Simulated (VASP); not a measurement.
Set up this calculation in VASP 6.6.1, as the native input.

| Property | Result |
| --- | --- |
| Task | single point |
| Functional | PBE |
| Dispersion | D3(BJ) |
| Potentials or basis | VASP PAW PBE potentials, release 64 (Cs_sv, Pb_d, Cl) |
| Cutoff | 500 eV |
| k mesh | 2 × 2 × 2, shifted |
| Occupations | gaussian, width 0.01 eV |
| Spin | no spin polarisation |
| Dipole correction | no |
| Further INCAR settings | ALGO = Normal; EDIFF = 1e-06; NBANDS = 30; ISYM = 0 |

The structure of CsPbCl3 lies in POSCAR:

```
CsPbCl3
1.0
    5.6798447700      0.0000000000      0.0000000000
    0.0000000000      5.6798447700      0.0000000000
    0.0000000000      0.0000000000      5.6798447700
Cs Pb Cl
1 1 3
Direct
    0.0000000000      0.0000000000      0.0000000000
    0.5000000000      0.5000000000      0.5000000000
    0.0000000000      0.5000000000      0.5000000000
    0.5000000000      0.0000000000      0.5000000000
    0.5000000000      0.5000000000      0.0000000000
```

These files were run (other wordings do the same):

INCAR

```
SYSTEM = CsPbCl3
ALGO     = Normal         ! electronic algorithm
EDIFF    = 1E-6           ! SCF threshold, eV
ENCUT    = 500            ! plane-wave cutoff, eV
GGA      = PE             ! functional
GGA_COMPAT= .False.      
ISIF     = 2              ! what is computed and relaxed
ISMEAR   = 0              ! smearing method
ISYM     = 0            
IVDW     = 12             ! dispersion correction
LASPH    = .True.         ! aspherical terms in the spheres
LCHARG   = .True.         ! write CHGCAR
LELF     = .True.         ! ELF
LREAL    = .False.        ! projectors in reciprocal space
LVHAR    = .True.       
LWAVE    = .False.        ! write WAVECAR
NBANDS   = 30             ! bands
NELM     = 120            ! most SCF steps
PREC     = Accurate       ! precision mode
SIGMA    = 0.01           ! smearing width, eV
```

KPOINTS

```
Automatic mesh
0
Gamma
  2 2 2
  0 0 0.5
```

Potentials or basis: VASP PAW PBE potentials, release 64 (Cs_sv, Pb_d, Cl).

Command:

```sh
$ cat potpaw_PBE.64/Cs_sv/POTCAR potpaw_PBE.64/Pb_d/POTCAR potpaw_PBE.64/Cl/POTCAR > POTCAR
$ mpirun -np 1 vasp_std > vasp.out
```

It gave:

```json
{
  "Pressure": "0.2 GPa",
  "Band gap on the k mesh": "2.91 eV",
  "Dispersion energy per atom": "-0.193 eV"
}
```

Caveat: the k points lie up to 0.55 Å⁻¹ apart; spin-orbit coupling is left out, which moves the levels of the heavy elements; a shifted mesh leaves out Γ, where band edges can lie.

Run time: 56 s on 1 thread of Intel(R) Xeon(R) Platinum 8375C CPU @ 2.90GHz (Ice Lake), with other jobs on the host, peak memory 0.28 GiB.
